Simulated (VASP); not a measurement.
Set up this calculation in VASP 6.6.1, as the native input.

```
Task                   : single point
Functional             : PBEsol
Potentials or basis    : VASP PAW PBE potentials, release 64 (Mo_sv, S)
Cutoff                 : 400 eV
k mesh                 : 2 × 2 × 1
Occupations            : gaussian, width 0.05 eV
Spin                   : no spin polarisation
Dipole correction      : no
Further INCAR settings : ALGO = Normal; EDIFF = 1e-06; NBANDS = 71; NELMDL = -8
```

The structure of Mo5S8 lies in POSCAR:

```
Mo5S8
1.0
    6.3600000000      0.0000000000      0.0000000000
   -3.1800000000      5.5079220000      0.0000000000
    0.0000000000      0.0000000000     14.1500000000
Mo S
5 8
Direct
    0.0120319663     -0.0112646838      0.1791673498
   -0.0052162798      0.4796954278      0.1893779505
    0.5201467024      0.0043764236      0.1897262191
    0.5205737265      0.4798009122      0.1895092580
    0.6815436162      1.3239067293      0.3601369611
    0.3125920655      0.1381388480      0.3039763251
    0.3537805373      0.1586667349      0.0766124382
    0.3446475638      0.6539014169      0.2933438869
    0.3453912555      0.6546510644      0.0859798587
    0.8633111486      0.1368405362      0.3044930035
    0.8404811653      0.1588767960      0.0765508127
    0.8640885737      0.6915243172      0.3036571025
    0.8414135635      0.6472758692      0.0764441696
```

The input as run:

INCAR

```
ALGO = Normal ; EDIFF = 1E-6
ENCUT = 400 ; GGA = PS
GGA_COMPAT = False ; ISIF = 2
ISMEAR = 0 ; LASPH = True
LCHARG = False ; LREAL = False
LWAVE = False ; NBANDS = 71
NELM = 120 ; NELMDL = -8
PREC = Accurate ; SIGMA = 0.05
```

KPOINTS

```
k-points
0
Gamma
  2 2 1
```

Potentials or basis: VASP PAW PBE potentials, release 64 (Mo_sv, S).

Launch:

```bash
$ cat potpaw_PBE.64/Mo_sv/POTCAR potpaw_PBE.64/S/POTCAR > POTCAR
$ mpirun -np 1 vasp_std > vasp.out
```

It gave:

```
Largest force          : 0.083 eV/Å
Band gap on the k mesh : 0.42 eV (least direct gap 0.49 eV)
```

Caveat: the k points lie up to 0.57 Å⁻¹ apart; there is no dipole correction, which matters where the two faces differ; the PAW data sets were made with another functional, which shifts forces and pressure a little.

Wall time 7.6 min on 1 thread of Intel Xeon 8259CL, on a shared host, peak memory 0.44 GiB.
